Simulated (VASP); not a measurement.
Input of a VASP 6.6.1 run:

File INCAR:

```
SYSTEM = HfSnO4
ALGO     = Normal         ! electronic algorithm
EDIFF    = 1E-6           ! SCF threshold, eV
ENCUT    = 520            ! plane-wave cutoff, eV
GGA      = PE             ! functional
ISIF     = 2              ! what is computed and relaxed
ISMEAR   = 0              ! smearing method
LASPH    = .True.         ! aspherical terms in the spheres
LCHARG   = .True.         ! write CHGCAR
LELF     = .True.         ! ELF
LREAL    = .False.        ! projectors in reciprocal space
LVHAR    = .True.       
LWAVE    = .False.        ! write WAVECAR
NBANDS   = 60             ! bands
NELM     = 60             ! most SCF steps
PREC     = Accurate       ! precision mode
SIGMA    = 0.1            ! smearing width, eV
```

The input KPOINTS:

```
k-points
0
Gamma
  4 4 2
  0 0 0
```

Contents of POSCAR:

```
HfSnO4
1.0
   -0.0000230538      0.0001071169      3.2294246315
    3.4264704072     -3.4526606350     -0.0001684416
    6.8591211755      6.9114741660      0.0001998819
Hf Sn O
2 2 8
Direct
    0.0000106477      0.0000034358     -0.0000003699
   -0.0000293478     -0.0000007216      0.5000033369
    0.5000016771      0.5000057435      0.2500046825
    0.5000091984      0.5000003919      0.7500016503
    0.5000054736      0.1945524044      0.0971013464
    0.5000079193      0.1945179849      0.5971103592
    0.0000085936      0.6945396279      0.1529077338
    0.0000184297      0.6945093716      0.6528989780
   -0.0000087082      0.3054596300      0.3470914733
    0.0000020308      0.3054682408      0.8470962895
    0.4999859357      0.8054607533      0.4028969254
    0.4999881502      0.8054831375      0.9028875945
```

Potentials or basis: VASP PAW PBE potentials, release 64 (Hf_pv, Sn_d, O).

The run is started by

```bash
$ cat potpaw_PBE.64/Hf_pv/POTCAR potpaw_PBE.64/Sn_d/POTCAR potpaw_PBE.64/O/POTCAR > POTCAR
$ mpirun -np 1 vasp_std > vasp.out
```

Problem. Estimate the largest force.

Solution. 0.228 eV/Å.

Problem. What does it give for the band gap on the k mesh?

Solution. 2.13 eV.

Stress tensor (GPa, compression positive):
```
-0.88 -0.03  0.00
-0.03 -1.21 -0.01
 0.00 -0.01 -1.33
```

Caveat: the k points lie up to 0.49 Å⁻¹ apart; spin-orbit coupling is left out, which moves the levels of the heavy elements.

Timing: the PBE single point behind this (12 atoms in its input) took 5.5 min of wall time on one MPI rank of Intel Xeon 8259CL. The host was shared with other jobs, which can slow a run.
